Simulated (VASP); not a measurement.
PbSe:

```
Pb Se
1.0
     0.00000    6.12130    6.12130
     6.12130    0.00000    6.12130
     6.12130    6.12130    0.00000
Pb Se
8 8
Direct
  0.00000 0.00000 0.00000
  0.00000 0.00000 0.50000
  0.00000 0.50000 0.00000
  0.00000 0.50000 0.50000
  0.50000 0.00000 0.00000
  0.50000 0.00000 0.50000
  0.50000 0.50000 0.00000
  0.50000 0.50000 0.50000
  0.25000 0.25000 0.25000
  0.25000 0.25000 0.75000
  0.25000 0.75000 0.25000
  0.25000 0.75000 0.75000
  0.75000 0.25000 0.25000
  0.75000 0.25000 0.75000
  0.75000 0.75000 0.25000
  0.75000 0.75000 0.75000
```

Base run:

| Property | Result |
| --- | --- |
| Program | VASP 6.6.1 |
| Functional | LDA |
| Potentials or basis | VASP PAW LDA potentials, release 64 (Pb_d, Se) |
| Cutoff | 400 eV |
| k mesh | 3 × 3 × 3 |
| Occupations | fermi-dirac, width 0.02 eV |
| Spin | no spin polarisation |

Its results: pressure -2.1 GPa.

Question: The run is repeated on the same cell with these changes: functional from LDA to PBEsol; potentials or basis from VASP PAW LDA potentials, release 64 (Pb_d, Se) to VASP PAW PBE potentials, release 64 (Pb_d, Se). What comes out?

Answer: Pressure -0.6 GPa.

Caveats: the PAW data sets were made with another functional, which shifts forces and pressure a little (at least some runs).

Run times: of two timed runs behind this (inputs of 16 atoms), the shorter took 3.6 min of wall time and the longer 4.1 min, on one MPI rank of Intel Xeon 8259CL. Launch command: `mpirun -np 1 vasp_std > vasp.out`. The hosts were shared, so the times are rough.
